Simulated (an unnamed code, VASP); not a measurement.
One calculation of CdSe, two programs

```
CELL_PARAMETERS angstrom
4.27960 0.00000 0.00000
-2.13980 3.70624 0.00000
0.00000 0.00000 7.05411
ATOMIC_POSITIONS crystal
Cd 0.33333 0.66667 0.00575
Cd 0.66667 0.33333 0.50575
Se 0.33333 0.66667 0.37925
Se 0.66667 0.33333 0.87925
```

Change from the starting cell: film at in-plane strain -0.005.

Alike in both runs: task single point; functional PBEsol; k mesh 6 × 6 × 4; occupations fermi-dirac, width 0.01 eV; non-collinear spin, spin-orbit coupling.

|  | VASP | unnamed code |
| --- | --- | --- |
| version | VASP 6.6.1 | unnamed code |
| potentials or method | VASP PAW PBE potentials, release 64 (Cd, Se), cutoff 500 eV | all-electron LAPW |

|  | VASP | unnamed code | unnamed code less VASP |
| --- | --- | --- | --- |
| pressure (GPa) | 0.6 | 0.3 | -0.35 |
| traceless stress, the component that is largest in VASP (GPa) | -0.30 | -0.30 | +0.001 |

VASP's potentials were made for PBE, not for PBEsol. The unnamed code ran all-electron here, and VASP with PAW potentials.

How long it took:

|  | VASP | unnamed code |
| --- | --- | --- |
| wall time | not given | 287 s |
| run on | 1 core | 1 thread |
| processor | Intel Xeon 6975P-C (Granite Rapids) | Intel Xeon 6975P-C (Granite Rapids) |
| launch command | `mpirun -np 1 vasp_ncl > vasp.out` | `dft run input.yaml --threads 1 --pin off --max-ram 3072MiB --backend cpu --events-out ev --progress --plain --runs-dir out` |

Each time is that of a single run on a shared host, so it is rough. A time includes anything else that the run computed. The unnamed code was a development build. These times show the scale of the cost.
